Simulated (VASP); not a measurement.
# C in VASP: single point with PBEsol+D4

Aim: the single point of C with PBEsol+D4.

All numbers are computed with VASP 6.6.1; they aren't measurements. Logs are shortened: lines on timing, memory, paths and dates and some standing lists are left out, and cuts for length are marked.

## 1. The cell of the first run

The cell holds a sheet with vacuum, 2 atoms: a = 2.457 Å, b = 2.457 Å, c = 23.800 Å, α = 90.00°, β = 90.00°, γ = 120.00°.

## 2. Single point, PBEsol+D4

INCAR reads:

```
SYSTEM = C
ALGO = Normal
DIPOL = 0.5 0.5 0.294
EDIFF = 1E-6
ENCUT = 520
GGA = PS
GGA_COMPAT = .False.
IDIPOL = 3
ISIF = 2
ISMEAR = 0
IVDW = 13
LASPH = .True.
LCHARG = .False.
LDIPOL = .True.
LREAL = .False.
LWAVE = .False.
NBANDS = 11
NELM = 120
NELMDL = -8
PREC = Accurate
SIGMA = 0.03
```

KPOINTS reads:

```
k-points
0
Gamma
  18 18 1
  0 0 0
```

POSCAR reads:

```
C
1.0
    2.4570611827      0.0000000000      0.0000000000
   -1.2285305914      2.1278774029      0.0000000000
    0.0000000000      0.0000000000     23.8000000000
C
2
Direct
    0.3333333333      0.6666666667      0.2941176471
    0.6666666667      0.3333333333      0.2941176471
```

Potentials or basis: VASP PAW PBE potentials, release 64 (C).

Command:

```sh
$ cat potpaw_PBE.64/C/POTCAR > POTCAR
$ mpirun -np 1 vasp_std > vasp.out
```

OUTCAR:

```text
SYSTEM = C
   EDIFF = 1E-6
   ENCUT = 520
   GGA = PS
   ISIF = 2
   ISMEAR = 0
   IVDW = 13
   LASPH = .True.
   LREAL = .False.
   NELM = 120
   NELMDL = -8
   PREC = Accurate

 ion  position               nearest neighbor table
   1  0.333  0.667  0.294-   2 1.42   2 1.42   2 1.42
   2  0.667  0.333  0.294-   1 1.42   1 1.42   1 1.42

  LATTYP: Found a hexagonal cell.
 ALAT       =     2.4570611827
 C/A-ratio  =     9.6863684826

  Lattice vectors:

 A1 = (   2.4570611827,   0.0000000000,   0.0000000000)
 A2 = (  -1.2285305914,   2.1278774029,   0.0000000000)
 A3 = (   0.0000000000,   0.0000000000,  23.8000000000)

Analysis of symmetry for initial positions (statically):
=====================================================================
 Subroutine PRICEL returns:
 Original cell was already a primitive cell.

 Routine SETGRP: Setting up the symmetry group for a
 hexagonal supercell.

 Subroutine GETGRP returns: Found 24 space group operations
 (whereof 12 operations were pure point group operations)
 out of a pool of 24 trial point group operations.

The static configuration has the point symmetry C_6v.
 The point group associated with its full space group is D_6h.

Analysis of symmetry for dynamics (positions and initial velocities):
=====================================================================
 Subroutine PRICEL returns:
 Original cell was already a primitive cell.

 Routine SETGRP: Setting up the symmetry group for a
 hexagonal supercell.

 Subroutine GETGRP returns: Found 24 space group operations
 (whereof 12 operations were pure point group operations)
 out of a pool of 24 trial point group operations.

The dynamic configuration has the point symmetry C_6v.
 The point group associated with its full space group is D_6h.

 Subroutine INISYM returns: Found 24 space group operations
 (whereof 12 operations are pure point group operations),
 and found     1 'primitive' translations

----------------------------------------------------------------------------------------

                                     Primitive cell

  volume of cell :     124.4341

  direct lattice vectors                    reciprocal lattice vectors
     2.457061183  0.000000000  0.000000000     0.406990272  0.234975943  0.000000000
    -1.228530591  2.127877403  0.000000000     0.000000000  0.469951887  0.000000000
     0.000000000  0.000000000 23.800000000     0.000000000  0.000000000  0.042016807

  length of vectors
     2.457061183  2.457061183 23.800000000     0.469951887  0.469951887  0.042016807

  position of ions in fractional coordinates (direct lattice)
     0.333333333  0.666666667  0.294117647
     0.666666667  0.333333333  0.294117647

  ion indices of the primitive-cell ions
   primitive index   ion index
                 1           1
                 2           2

----------------------------------------------------------------------------------------

 KPOINTS: k-points

Automatic generation of k-mesh.
 Grid dimensions read from file:
 generate k-points for:   18   18    1

 Generating k-lattice:

  Cartesian coordinates                     Fractional coordinates (reciprocal lattice)
     0.022610571  0.013054219  0.000000000     0.055555556  0.000000000  0.000000000
     0.000000000  0.026108438  0.000000000     0.000000000  0.055555556  0.000000000
     0.000000000  0.000000000  0.042016807     0.000000000  0.000000000  1.000000000

  Length of vectors
     0.026108438  0.026108438  0.042016807

  Shift w.r.t. Gamma in fractional coordinates (k-lattice)
     0.000000000  0.000000000  0.000000000

 Subroutine IBZKPT returns following result:
 ===========================================

 Found     37 irreducible k-points:

 Following reciprocal coordinates:
            Coordinates               Weight
  0.000000  0.000000  0.000000      1.000000
  0.055556  0.000000  0.000000      6.000000
  0.111111  0.000000  0.000000      6.000000
  0.166667  0.000000  0.000000      6.000000
  0.222222  0.000000  0.000000      6.000000
  0.277778 -0.000000  0.000000      6.000000
[... 16 lines left out ...]
  0.333333  0.111111  0.000000     12.000000
  0.388889  0.111111  0.000000     12.000000
 [... further k-points ...]
   k-points           NKPTS =     37   k-points in BZ     NKDIM =     37   number of bands    NBANDS=     11
   number of dos      NEDOS =    301   number of ions     NIONS =      2
   total plane-waves  NPLWV =  58320
   dimension x,y,z NGX =    18 NGY =   18 NGZ =  180
   dimension x,y,z NGXF=    36 NGYF=   36 NGZF=  360
   ions per type =               2
   NGX,Y,Z   is equivalent  to a cutoff of  12.18, 12.18, 12.57 a.u.
   NGXF,Y,Z  is equivalent  to a cutoff of  24.36, 24.36, 25.15 a.u.
 SYSTEM =  C
   PREC   = accura    normal or accurate (medium, high low for compatibility)
   ISTART =      0    job   : 0-new  1-cont  2-samecut
   ICHARG =      2    charge: 1-file 2-atom 10-const
   ISPIN  =      1    spin polarized calculation?
   LNONCOLLINEAR =      F non collinear calculations
   LSORBIT =      F    spin-orbit coupling
   LASPH  =      T    aspherical Exc in radial PAW
   ENCUT  =  520.0 eV  38.22 Ry    6.18 a.u.   4.57  4.57 44.25*2*pi/ulx,y,z
   NELM   =    120;   NELMIN=  2; NELMDL= -8     # of ELM steps
   EDIFF  = 0.1E-05   stopping-criterion for ELM
   LREAL  =      F    real-space projection
   EDIFFG = 0.1E-04   stopping-criterion for IOM
   NSW    =      0    number of steps for IOM
   IBRION =     -1    ionic relax: 0-MD 1-quasi-New 2-CG
   NFREE  =      0    steps in history (QN), initial steepest desc. (CG)
   ISIF   =      2    stress and relaxation
   ISYM   =      2    0-nonsym 1-usesym 2-fastsym
   POTIM  = 0.5000    time-step for ionic-motion
   TEBEG  =    0.0;   TEEND  =   0.0 temperature during run
   PSTRESS=    0.0 pullay stress
   NELECT =       8.0000    total number of electrons
   NUPDOWN=      -1.0000    fix difference up-down
   EMIN   =  10.00;   EMAX   =-10.00  energy-range for DOS
   EFERMI =   0.00;   METHOD = LEGACY
   ISMEAR =     0;   SIGMA  =   0.03  broadening in eV -4-tet -1-fermi 0-gaus
   EFERMI_NEDOS =   21; number of points for ismear=-14 and -15
   IALGO  =     38    algorithm
   IMIX   =      4    mixing-type and parameters
     AMIX     =   0.40;   BMIX     =  1.00
     AMIX_MAG =   1.60;   BMIX_MAG =  1.00
  volume/ion in A,a.u.               =      62.22       419.86
  Fermi-wavevector in a.u.,A,eV,Ry     =   0.655831  1.239340  5.852052  0.430114
  Thomas-Fermi vector in A             =   1.726831
   LORBIT       =      0    0 simple, 1 ext, 2 COOP (PROOUT), +10 PAW based schemes
   GGA     = PS    functional components
   LHFCALC =     F    Hartree Fock is set to
   AEXX    =    0.0000 exact exchange contribution
   IVDW    =    13    specifies the selected vdW correction
   LEPSILON=     F    determine dielectric tensor
   LRPA    =     F    only Hartree local field effects (RPA)
 non-spin polarized calculation
 Gauss-broadening in eV      SIGMA  =   0.03
  energy-cutoff  :      520.00
  volume of cell :      124.43
 maximum number of plane-waves:      3401
   NGX =  9   NGY =  9   NGZ = 89

 dipolmoment           0.000000      0.000000     -0.000000 electrons x Angstroem

 number of electron       7.9999997 magnetization

 dipolmoment           0.000000      0.000000      0.000001 electrons x Angstroem

 Free energy of the ion-electron system (eV)
  ---------------------------------------------------
  ext. energy  EPLUGINS =         0.00000000
  ---------------------------------------------------
  free energy    TOTEN  =       -19.28185574 eV

  energy without entropy =      -19.28164678  energy(sigma->0) =      -19.28175126

 E-fermi :  -3.0279     XC(G=0):  -1.8192

 val. band max:       -3.0279218173   @ k =   0.3333   0.3333   0.0000
 cond. band min:      -3.0279218119   @ k =   0.3333   0.3333   0.0000
 fundamental gap:      0.0000000054
 Fermi energy:        -3.0279218144

 k-point     1 :       0.0000    0.0000    0.0000
  band No.  band energies     occupation
      1     -22.5995      2.00000
      2     -10.7502      2.00000
      3      -6.0299      2.00000
      4      -6.0299      2.00000
      5       0.3438      0.00000
      6       1.1234      0.00000
      7       1.3640      0.00000
      8       1.9686      0.00000
      9       2.2887      0.00000
     10       3.4200      0.00000
     11       3.8494      0.00000

 k-point     2 :       0.0556    0.0000    0.0000
  band No.  band energies     occupation
      1     -22.5260      2.00000
      2     -10.6621      2.00000
      3      -6.3287      2.00000
      4      -6.1895      2.00000
      5       0.4433      0.00000
      6       1.2246      0.00000
      7       1.4663      0.00000
      8       2.0703      0.00000
      9       2.3902      0.00000
     10       3.5211      0.00000
     11       3.9497      0.00000

 k-point     3 :       0.1111    0.0000    0.0000
  band No.  band energies     occupation
      1     -22.3060      2.00000
      2     -10.3986      2.00000
      3      -7.1498      2.00000
      4      -6.6128      2.00000
      5       0.7417      0.00000
      6       1.5281      0.00000
      7       1.7734      0.00000
      8       2.3753      0.00000
      9       2.6948      0.00000
     10       3.8239      0.00000
     11       4.2502      0.00000
[... 267 lines left out ...]
 k-point    23 :       0.3333    0.1111    0.0000
  band No.  band energies     occupation
      1     -18.8757      2.00000
      2     -13.9540      2.00000
      3     -10.0652      2.00000
      4      -6.5032      2.00000
      5       0.3128      0.00000
      6       5.4595      0.00000
      7       5.8470      0.00000
      8       6.3312      0.00000
      9       6.6872      0.00000
     10       7.2244      0.00000
     11       7.5735      0.00000

 k-point    24 :       0.3889    0.1111    0.0000
  band No.  band energies     occupation
      1     -17.8693      2.00000
      2     -15.2616      2.00000
      3     -10.2911      2.00000
      4      -5.5909      2.00000
      5      -0.8939      0.00000
      6       5.6972      0.00000
      7       6.9596      0.00000
      8       7.7662      0.00000
      9       8.2208      0.00000
     10       8.7035      0.00000
     11       9.0871      0.00000

 [... further k-points ...]

------------------------ aborting loop because EDIFF is reached ----------------------------------------

 vacuum level on the upper side and lower side of the slab       (xc-potential included)        -0.010        -0.010

  DFT-D4 for vdW energy calculation

  Edisp (eV):   -0.09773

  FORCE on cell =-STRESS in cart. coord.  units (eV):
  Direction    XX          YY          ZZ          XY          YZ          ZX
  --------------------------------------------------------------------------------------
  -------------------------------------------------------------------------------------
  Total       0.11234     0.11234    -0.01063    -0.00000     0.00000     0.00000
  in kB       1.44645     1.44645    -0.13683    -0.00000     0.00000     0.00000
  external pressure =        0.92 kB  Pullay stress =        0.00 kB

 VOLUME and BASIS-vectors are now :
 -----------------------------------------------------------------------------
  energy-cutoff  :      520.00
  volume of cell :      124.43
      direct lattice vectors                 reciprocal lattice vectors
     2.457061183  0.000000000  0.000000000     0.406990272  0.234975943  0.000000000
    -1.228530591  2.127877403  0.000000000     0.000000000  0.469951887  0.000000000
     0.000000000  0.000000000 23.800000000     0.000000000  0.000000000  0.042016807

 POSITION                                       TOTAL-FORCE (eV/Angst)
 -----------------------------------------------------------------------------------
     -0.00000      1.41858      7.00000        -0.000000     -0.000000      0.000000
      1.22853      0.70929      7.00000         0.000000      0.000000     -0.000000
 -----------------------------------------------------------------------------------
    total drift:                                0.000000      0.000000      0.000006

  FREE ENERGIE OF THE ION-ELECTRON SYSTEM (eV)
  ---------------------------------------------------
  free  energy   TOTEN  =       -19.3795863028 eV

  energy  without entropy=      -19.3793773437  energy(sigma->0) =      -19.37948182

 vacuum level on the upper side and lower side of the slab         1.259         1.259
```

Wall time 1.9 min (1 thread of Intel Xeon (Emerald Rapids), shared host); peak memory 0.23 GiB.

What came out:

* Free energy: -19.3796 eV
* Band gap on the k mesh: zero (filled and empty bands touch)
* Dispersion energy per atom: -0.049 eV

Caveat: the PAW data sets were made with another functional, which shifts forces and pressure a little.
